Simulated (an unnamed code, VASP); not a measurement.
## One calculation of C, two programs

File INCAR:

```
SYSTEM = C
ALGO = Normal
EDIFF = 1E-6
ENCUT = 520
ISIF = 2
ISMEAR = 0
LASPH = .True.
LCHARG = .False.
LREAL = .False.
LWAVE = .False.
NBANDS = 26
NELM = 60
PREC = Accurate
SIGMA = 0.05
```

The input KPOINTS:

```
k-points
0
Gamma
  12 12 4
  0 0 0
```

The input POSCAR:

```
C
1.0
    2.4896249417      0.0000000000      0.0000000000
   -1.2448124708      2.1560784454      0.0000000000
    0.0000000000      0.0000000000      8.2142660865
C
8
Direct
   -0.0132184430     -0.0264368860      0.0929365318
    0.0132184430      0.0264368860      0.5929365318
    0.0132184430      0.0264368860      0.4070634682
   -0.0132184430     -0.0264368860      0.9070634682
    0.3223814379      0.6447628759      0.1555443640
    0.6776185621      0.3552371241      0.6555443640
    0.3442852287      0.6885704574      0.3444556360
    0.6557147713      0.3114295426      0.8444556360
```

Input for the unnamed code:

```yaml
crystal:
  lattice:
    - [2.4896249417, 0.0, 0.0]
    - [-1.2448124708, 2.1560784454, 0.0]
    - [0.0, 0.0, 8.2142660865]
  atoms:
    - { symbol: C, position: [-0.013218443, -0.026436886, 0.0929365318] }
    - { symbol: C, position: [0.013218443, 0.026436886, 0.5929365318] }
    - { symbol: C, position: [0.013218443, 0.026436886, 0.4070634682] }
    - { symbol: C, position: [-0.013218443, -0.026436886, 0.9070634682] }
    - { symbol: C, position: [0.3223814379, 0.6447628759, 0.155544364] }
    - { symbol: C, position: [0.6776185621, 0.3552371241, 0.655544364] }
    - { symbol: C, position: [0.3442852287, 0.6885704574, 0.344455636] }
    - { symbol: C, position: [0.6557147713, 0.3114295426, 0.844455636] }
basis:
  ecutwfc: 520.0
kpoints:
  mp_grid: { grid: [12, 12, 4] }
hamiltonian:
  xc: lda
  pseudopotentials: { kind: paw, paw: { folder: soft_1 } }
scf:
  occupations: { method: gaussian, width: 0.05 }
output:
  forces: true
  stress: true
  eigenvalues: true
```

Change from the starting cell: mode 4 frozen in at +0.000 Å and mode 5 at -0.057 Å (largest displacements).

Alike in both runs: task single point; functional LDA; k mesh 12 × 12 × 4; occupations gaussian, width 0.05 eV; no spin polarisation.

|  | VASP | unnamed code |
| --- | --- | --- |
| version | VASP 6.6.1 | unnamed code |
| potentials or method | VASP PAW LDA potentials, release 64 (C), cutoff 520 eV | scalar-relativistic, plane waves, PAW |
| valence electrons in the cell | 32 | 32 |

The unnamed code gave:

- gap on the k mesh at the Fermi level (eV): 4.59
- least direct gap on the mesh (eV): 5.33
- pressure (GPa): 0.0
- traceless stress, the component that is largest in VASP (GPa): -0.26
- rms of the force components (eV/Å): 0.208

Problem. Estimate VASP's values.

Solution. gap on the k mesh at the Fermi level (eV): 4.58; least direct gap on the mesh (eV): 5.33; pressure (GPa): 1.7; traceless stress, the component that is largest in VASP (GPa): -0.25; rms of the force components (eV/Å): 0.207.

LDA's correlation is that of Perdew and Zunger in VASP and of Perdew and Wang (1992) in the unnamed code. Atom by atom the forces differ by 0.004 eV/Å (rms over components).

How long it took:

- unnamed code: 18 s of wall time on 2 threads of an Arm Neoverse N1, started by `dft run input.yaml --threads 2 --pin off --max-ram 4096MiB --backend cpu --events-out ev --progress --plain --runs-dir out`.

Each time is that of a single run on a shared host, so it is rough. A run may also have computed things that aren't shown. The unnamed code was a development build.
